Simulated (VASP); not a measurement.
# CdF2 (Fm-3m) in VASP: notebook

The runs below take CdF2 through single point, with r2SCAN.

All numbers are computed with VASP 6.6.1; they aren't measurements. Logs are shortened: lines on timing, memory, paths and dates and some standing lists are left out, and cuts for length are marked.

### 1 The cell of the first run

Symmetry: Fm-3m, No. 225, cubic system. The conventional cell has a = 5.388 Å, b = 5.388 Å, c = 5.388 Å, α = 90.00°, β = 90.00°, γ = 90.00°. Cd (site symmetry m-3m) has 8 F at 2.33 Å within 3.1 Å. F (site symmetry -43m) has 4 Cd at 2.33 Å and 6 F at 2.69 Å within 3.1 Å.

### 2 Single point, r2SCAN

POSCAR reads:

```
CdF2
1.0
    0.0000000000      2.6941776810      2.6941776810
    2.6941776810      0.0000000000      2.6941776810
    2.6941776810      2.6941776810      0.0000000000
Cd F
1 2
Direct
    0.0000000000      0.0000000000      0.0000000000
    0.2500000000      0.2500000000      0.2500000000
    0.7500000000      0.7500000000      0.7500000000
```

INCAR.step1 reads:

```
PREC     = Accurate       # precision mode
ENCUT    = 660            # plane-wave cutoff, eV
ISMEAR   = 0              # smearing method
SIGMA    = 0.01           # smearing width, eV
LREAL    = False          # projectors in reciprocal space
LASPH    = True           # aspherical terms in the spheres
NELM     = 120            # most SCF steps
NBANDS   = 20             # bands
GGA      = PE             # functional
ALGO     = Normal         # electronic algorithm
EDIFF    = 1E-5           # SCF threshold, eV
LWAVE    = True           # write WAVECAR
LCHARG   = False          # write CHGCAR
GGA_COMPAT= False
```

INCAR.step2 reads:

```
PREC     = Accurate       # precision mode
ENCUT    = 660            # plane-wave cutoff, eV
EDIFF    = 1E-6           # SCF threshold, eV
ISMEAR   = 0              # smearing method
SIGMA    = 0.01           # smearing width, eV
LREAL    = False          # projectors in reciprocal space
LASPH    = True           # aspherical terms in the spheres
NELM     = 120            # most SCF steps
ALGO     = Normal         # electronic algorithm
ISIF     = 2              # what is computed and relaxed
LWAVE    = False          # write WAVECAR
LCHARG   = False          # write CHGCAR
METAGGA  = R2SCAN         # meta-GGA
LMIXTAU  = True         
NBANDS   = 20             # bands
ISTART   = 1            
GGA_COMPAT= False
```

KPOINTS reads:

```
Automatic mesh
0
Gamma
  6 6 6
```

Potentials or basis: VASP PAW PBE potentials, release 64 (Cd, F).

Run with:

```console
$ cat potpaw_PBE.64/Cd/POTCAR potpaw_PBE.64/F/POTCAR > POTCAR
$ cp INCAR.step1 INCAR
$ mpirun -np 1 vasp_std > vasp.out
$ cp INCAR.step2 INCAR
$ mpirun -np 1 vasp_std > vasp.out
```

OUTCAR:

```text
PREC = Accurate
   ENCUT = 660
   EDIFF = 1E-6
   ISMEAR = 0
   LREAL = False
   LASPH = True
   NELM = 120
   ISIF = 2
   METAGGA = R2SCAN
   ISTART = 1

 ion  position               nearest neighbor table
   1  0.000  0.000  0.000-   2 2.33   3 2.33   3 2.33   3 2.33   3 2.33   2 2.33   2 2.33   2 2.33

   2  0.250  0.250  0.250-   1 2.33   1 2.33   1 2.33   1 2.33
   3  0.750  0.750  0.750-   1 2.33   1 2.33   1 2.33   1 2.33

  LATTYP: Found a face centered cubic cell.
 ALAT       =     5.3883553620

  Lattice vectors:

 A1 = (   0.0000000000,   2.6941776810,   2.6941776810)
 A2 = (   2.6941776810,   0.0000000000,   2.6941776810)
 A3 = (   2.6941776810,   2.6941776810,   0.0000000000)

Analysis of symmetry for initial positions (statically):
=====================================================================
 Subroutine PRICEL returns:
 Original cell was already a primitive cell.

 Routine SETGRP: Setting up the symmetry group for a
 face centered cubic supercell.

 Subroutine GETGRP returns: Found 48 space group operations
 (whereof 48 operations were pure point group operations)
 out of a pool of 48 trial point group operations.

The static configuration has the point symmetry O_h .

Analysis of symmetry for dynamics (positions and initial velocities):
=====================================================================
 Subroutine PRICEL returns:
 Original cell was already a primitive cell.

 Routine SETGRP: Setting up the symmetry group for a
 face centered cubic supercell.

 Subroutine GETGRP returns: Found 48 space group operations
 (whereof 48 operations were pure point group operations)
 out of a pool of 48 trial point group operations.

The dynamic configuration has the point symmetry O_h .

 Subroutine INISYM returns: Found 48 space group operations
 (whereof 48 operations are pure point group operations),
 and found     1 'primitive' translations

----------------------------------------------------------------------------------------

                                     Primitive cell

  volume of cell :      39.1119

[... 71 lines left out ...]
 SYSTEM =  unknown system
   PREC   = accura    normal or accurate (medium, high low for compatibility)
   ISTART =      1    job   : 0-new  1-cont  2-samecut
   ICHARG =      0    charge: 1-file 2-atom 10-const
   ISPIN  =      1    spin polarized calculation?
   LNONCOLLINEAR =      F non collinear calculations
   LSORBIT =      F    spin-orbit coupling
   LASPH  =      T    aspherical Exc in radial PAW
   ENCUT  =  660.0 eV  48.51 Ry    6.96 a.u.   7.98  7.98  7.98*2*pi/ulx,y,z
   NELM   =    120;   NELMIN=  2; NELMDL=  0     # of ELM steps
   EDIFF  = 0.1E-05   stopping-criterion for ELM
   LREAL  =      F    real-space projection
   EDIFFG = 0.1E-04   stopping-criterion for IOM
   NSW    =      0    number of steps for IOM
   IBRION =     -1    ionic relax: 0-MD 1-quasi-New 2-CG
   NFREE  =      0    steps in history (QN), initial steepest desc. (CG)
   ISIF   =      2    stress and relaxation
   ISYM   =      2    0-nonsym 1-usesym 2-fastsym
   POTIM  = 0.5000    time-step for ionic-motion
   TEBEG  =    0.0;   TEEND  =   0.0 temperature during run
   PSTRESS=    0.0 pullay stress
   NELECT =      26.0000    total number of electrons
   NUPDOWN=      -1.0000    fix difference up-down
   EMIN   =  10.00;   EMAX   =-10.00  energy-range for DOS
   EFERMI =   0.00;   METHOD = LEGACY
   ISMEAR =     0;   SIGMA  =   0.01  broadening in eV -4-tet -1-fermi 0-gaus
   EFERMI_NEDOS =   21; number of points for ismear=-14 and -15
   IALGO  =     38    algorithm
   IMIX   =      4    mixing-type and parameters
     AMIX     =   0.40;   BMIX     =  1.00
     AMIX_MAG =   1.60;   BMIX_MAG =  1.00
  volume/ion in A,a.u.               =      13.04        87.98
  Fermi-wavevector in a.u.,A,eV,Ry     =   1.428772  2.699988 27.774804  2.041391
  Thomas-Fermi vector in A             =   2.548798
   LORBIT       =      0    0 simple, 1 ext, 2 COOP (PROOUT), +10 PAW based schemes
   METAGGA = R2SCAN    functional components
   LHFCALC =     F    Hartree Fock is set to
   AEXX    =    0.0000 exact exchange contribution
   IVDW    =     0    specifies the selected vdW correction
   LEPSILON=     F    determine dielectric tensor
   LRPA    =     F    only Hartree local field effects (RPA)
 non-spin polarized calculation
 Gauss-broadening in eV      SIGMA  =   0.01
  energy-cutoff  :      660.00
  volume of cell :       39.11
 maximum number of plane-waves:      1524
   NGX = 15   NGY = 15   NGZ = 15

 number of electron      25.9999993 magnetization

 Free energy of the ion-electron system (eV)
  ---------------------------------------------------
  ext. energy  EPLUGINS =         0.00000000
  ---------------------------------------------------
  free energy    TOTEN  =       -33.72789353 eV

  energy without entropy =      -33.72789353  energy(sigma->0) =      -33.72789353

 E-fermi :  -1.7953     XC(G=0): -11.0464

 val. band max:       -1.8953446739   @ k =  -0.3333   0.5000   0.1667
 cond. band min:       1.8790541973   @ k =   0.0000   0.0000   0.0000
 fundamental gap:      3.7743988712
 Fermi energy:        -1.7952577907

 k-point     1 :       0.0000    0.0000    0.0000
  band No.  band energies     occupation
      1     -23.8123      2.00000
      2     -22.7460      2.00000
      3      -7.5019      2.00000
      4      -7.5019      2.00000
      5      -7.5019      2.00000
      6      -6.2635      2.00000
[... 357 lines left out ...]
     19      19.2589      0.00000
     20      19.9464      0.00000

------------------------ aborting loop because EDIFF is reached ----------------------------------------

  FORCE on cell =-STRESS in cart. coord.  units (eV):
  Direction    XX          YY          ZZ          XY          YZ          ZX
  --------------------------------------------------------------------------------------
  -------------------------------------------------------------------------------------
  Total        0.1794795      0.1794795      0.1794795      0.0000000      0.0000000     -0.0000000
  in kB        7.3521905      7.3521905      7.3521905      0.0000000      0.0000000     -0.0000000
  external PRESSURE =       7.3521905 kB  Pullay stress =       0.0000000 kB

 VOLUME and BASIS-vectors are now :
 -----------------------------------------------------------------------------
  energy-cutoff  :      660.00
  volume of cell :       39.11
      direct lattice vectors                 reciprocal lattice vectors
     0.000000000  2.694177681  2.694177681    -0.185585384  0.185585384  0.185585384
     2.694177681  0.000000000  2.694177681     0.185585384 -0.185585384  0.185585384
     2.694177681  2.694177681  0.000000000     0.185585384  0.185585384 -0.185585384

 POSITION                                       TOTAL-FORCE (eV/Angst)
 -----------------------------------------------------------------------------------
      0.00000      0.00000      0.00000         0.000000      0.000000      0.000000
      1.34709      1.34709      1.34709        -0.000000     -0.000000      0.000000
      4.04127      4.04127      4.04127         0.000000     -0.000000     -0.000000
 -----------------------------------------------------------------------------------
    total drift:                                0.000000     -0.000000      0.000000

  FREE ENERGIE OF THE ION-ELECTRON SYSTEM (eV)
  ---------------------------------------------------
  free  energy   TOTEN  =       -33.7278935293 eV

  energy  without entropy=      -33.7278935293  energy(sigma->0) =      -33.72789353
```

OSZICAR.step1:

```text
N       E                     dE             d eps       ncg     rms          rms(c)
DAV:   1     0.229557927947E+03    0.22956E+03   -0.17649E+04   664   0.159E+03
DAV:   2    -0.224016768730E+01   -0.23180E+03   -0.22123E+03   688   0.381E+02
DAV:   3    -0.125206999948E+02   -0.10281E+02   -0.10255E+02   732   0.875E+01
DAV:   4    -0.125691265299E+02   -0.48427E-01   -0.48424E-01   680   0.601E+00
DAV:   5    -0.125693141767E+02   -0.18765E-03   -0.18765E-03   728   0.335E-01    0.102E+01
DAV:   6    -0.108377230813E+02    0.17316E+01   -0.39568E+00   808   0.370E+01    0.741E+00
DAV:   7    -0.108817993734E+02   -0.44076E-01   -0.88751E-01   660   0.855E+00    0.427E+00
DAV:   8    -0.108747965933E+02    0.70028E-02   -0.14260E-01   660   0.360E+00    0.705E-01
DAV:   9    -0.108656275013E+02    0.91691E-02   -0.35481E-02   772   0.233E+00    0.908E-02
DAV:  10    -0.108662088161E+02   -0.58131E-03   -0.29719E-03   652   0.593E-01    0.118E-01
DAV:  11    -0.108663102780E+02   -0.10146E-03   -0.12509E-04   692   0.113E-01    0.365E-02
DAV:  12    -0.108663312630E+02   -0.20985E-04   -0.35443E-05   652   0.521E-02    0.193E-02
DAV:  13    -0.108663332623E+02   -0.19993E-05   -0.65402E-06   548   0.209E-02
   1 F= -.10866333E+02 E0= -.10866333E+02  d E =-.447847E-55
```

Wall time 40 s (1 thread of Intel Xeon 8259CL, shared host); peak memory 0.19 GiB.

What came out:

* Free energy: -33.7279 eV
* Pressure: 0.7 GPa
* Band gap on the k mesh: 3.77 eV (least direct gap 4.26 eV)

Levels at points of the mesh, in eV from the valence-band top:
| k point | band 11 | band 12 | band 13 | band 14 | band 15 | band 16 |
| --- | --- | --- | --- | --- | --- | --- |
| (0.00, 0.00, 0.00) | -0.48 | -0.48 | -0.48 | 3.77 | 13.64 | 13.64 |
| (0.50, 0.00, 0.00) | -1.83 | -0.38 | -0.38 | 8.01 | 9.72 | 15.62 |
| (0.50, 0.50, 0.00) | -0.49 | -0.07 | -0.07 | 8.90 | 10.57 | 12.21 |

Caveat: the PAW data sets were made with another functional, which shifts forces and pressure a little. A k mesh can miss the band edges.

### 3 Single point, r2SCAN

POSCAR is that of step 2.

INCAR.step1 reads:

```
SYSTEM = CdF2
ALGO     = Normal         ! electronic algorithm
EDIFF    = 1E-5           ! SCF threshold, eV
ENCUT    = 660            ! plane-wave cutoff, eV
GGA      = PE             ! functional
GGA_COMPAT= .False.      
ISMEAR   = 0              ! smearing method
LASPH    = .True.         ! aspherical terms in the spheres
LCHARG   = .False.        ! write CHGCAR
LREAL    = .False.        ! projectors in reciprocal space
LWAVE    = .True.         ! write WAVECAR
NBANDS   = 20             ! bands
NELM     = 120            ! most SCF steps
PREC     = Accurate       ! precision mode
SIGMA    = 0.01           ! smearing width, eV
```

INCAR.step2 reads:

```
SYSTEM = CdF2
ALGO     = Normal         ! electronic algorithm
EDIFF    = 1E-6           ! SCF threshold, eV
ENCUT    = 660            ! plane-wave cutoff, eV
GGA_COMPAT= .False.      
ISIF     = 2              ! what is computed and relaxed
ISMEAR   = 0              ! smearing method
ISTART   = 1            
LASPH    = .True.         ! aspherical terms in the spheres
LCHARG   = .False.        ! write CHGCAR
LMIXTAU  = .True.       
LREAL    = .False.        ! projectors in reciprocal space
LWAVE    = .False.        ! write WAVECAR
METAGGA  = R2SCAN         ! meta-GGA
NBANDS   = 20             ! bands
NELM     = 120            ! most SCF steps
PREC     = Accurate       ! precision mode
SIGMA    = 0.01           ! smearing width, eV
```

KPOINTS reads:

```
k-points
0
Gamma
  6 6 6
  0 0 0
```

Potentials or basis: VASP PAW PBE potentials, release 64 (Cd, F).

Run with:

```console
$ cat potpaw_PBE.64/Cd/POTCAR potpaw_PBE.64/F/POTCAR > POTCAR
$ cp INCAR.step1 INCAR
$ mpirun -np 1 vasp_std > vasp.out
$ cp INCAR.step2 INCAR
$ mpirun -np 1 vasp_std > vasp.out
```

Wall time 42 s (1 thread of Intel Xeon 8259CL, shared host); peak memory 0.19 GiB.

The run converged. Its results:

* Free energy: -33.7279 eV
* Pressure: 0.7 GPa
* Band gap on the k mesh: 3.77 eV (least direct gap 4.26 eV)

Levels at points of the mesh, in eV from the valence-band top:
| k point | band 10 | band 11 | band 12 | band 13 | band 14 | band 15 | band 16 | band 17 |
| --- | --- | --- | --- | --- | --- | --- | --- | --- |
| (0.00, 0.00, 0.00) | -0.97 | -0.48 | -0.48 | -0.48 | 3.77 | 13.64 | 13.64 | 13.64 |
| (0.50, 0.00, 0.00) | -1.83 | -1.83 | -0.38 | -0.38 | 8.01 | 9.72 | 15.62 | 15.62 |
| (0.50, 0.50, 0.00) | -2.95 | -0.49 | -0.07 | -0.07 | 8.90 | 10.57 | 12.21 | 15.33 |

Caveat: the PAW data sets were made with another functional, which shifts forces and pressure a little.

### 4 Single point, r2SCAN

POSCAR is that of step 3.

INCAR.step1 reads:

```
SYSTEM = CdF2
  PREC = Accurate
  ENCUT = 660
  ISMEAR = -1
  SIGMA = 0.05
  LREAL = .FALSE.
  LASPH = .TRUE.
  NELM = 120
  NBANDS = 20
  GGA = PE
  ALGO = Normal
  EDIFF = 1E-5
  LWAVE = .TRUE.
  LCHARG = .FALSE.
  GGA_COMPAT = .FALSE.
```

INCAR.step2 reads:

```
SYSTEM = CdF2
  PREC = Accurate
  ENCUT = 660
  EDIFF = 1E-6
  ISMEAR = -1
  SIGMA = 0.05
  LREAL = .FALSE.
  LASPH = .TRUE.
  NELM = 120
  ALGO = Normal
  ISIF = 2
  LWAVE = .FALSE.
  LCHARG = .FALSE.
  METAGGA = R2SCAN
  LMIXTAU = .TRUE.
  NBANDS = 20
  ISTART = 1
  GGA_COMPAT = .FALSE.
```

KPOINTS reads:

```
regular mesh
0
G
  6 6 6
  0 0 0
```

Run with:

```console
$ cat potpaw_PBE.64/Cd/POTCAR potpaw_PBE.64/F/POTCAR > POTCAR
$ cp INCAR.step1 INCAR
$ mpirun -np 1 vasp_std > vasp.out
$ cp INCAR.step2 INCAR
$ mpirun -np 1 vasp_std > vasp.out
```

It took 37 s on 1 thread of Intel Xeon 8259CL, shared host; peak memory 0.19 GiB.

Results (log left out):

- Free energy: -33.7279 eV
- Pressure: 0.7 GPa
- Band gap on the k mesh: 3.77 eV (least direct gap 4.26 eV)

Levels at points of the mesh, in eV from the valence-band top:
```csv
k point,band 11,band 12,band 13,band 14,band 15,band 16
"(0.00, 0.00, 0.00)",-0.48,-0.48,-0.48,3.77,13.64,13.64
"(0.50, 0.00, 0.00)",-1.83,-0.38,-0.38,8.01,9.72,15.62
"(0.50, 0.50, 0.00)",-0.49,-0.07,-0.07,8.90,10.57,12.21
```

Caveat: the PAW data sets were made with another functional, which shifts forces and pressure a little.
